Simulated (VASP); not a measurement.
Zn:

```xyz
3
Lattice="2.2529 -1.2997 0.0000 2.2529 1.2997 0.0000 -1.5810 0.0000 7.2514" Properties=species:S:1:pos:R:3 pbc="T T T"
Zn    2.9768    0.0000    2.4256
Zn   -0.0519    0.0000    4.8258
Zn    0.0000    0.0000    0.0000
```

Base run:

- Program: VASP 6.6.1
- Functional: PBE
- Potentials or basis: VASP PAW PBE potentials, release 64 (Zn)
- Cutoff: 520 eV
- k mesh: 12 × 12 × 4
- Occupations: fermi-dirac, width 0.05 eV
- Spin: no spin polarisation

Its results: band gap on the k mesh zero (bands 18 and 19 overlap by 4.35 eV); pressure 6.4 GPa; largest force 0.018 eV/Å.

The run is repeated on the same cell with these changes: functional from PBE to LDA; potentials or basis from VASP PAW PBE potentials, release 64 (Zn) to VASP PAW LDA potentials, release 64 (Zn). What comes out?

Band gap on the k mesh zero (bands 18 and 19 overlap by 4.38 eV); pressure -3.2 GPa; largest force 0.010 eV/Å.

Caveats: the cell stands under pressure (at least some runs); the stress differs along the axes, from -6 to 1 GPa (at least some runs).

Wall time of the runs with 3 atoms in the input: PBE single point, 70 s on one MPI rank of AMD EPYC 9R45 (Zen 5); LDA single point, 94 s on one MPI rank of Intel Xeon Platinum 8488C (Sapphire Rapids). The times give a sense of scale, and aren't a controlled comparison. The hosts were shared with other jobs.
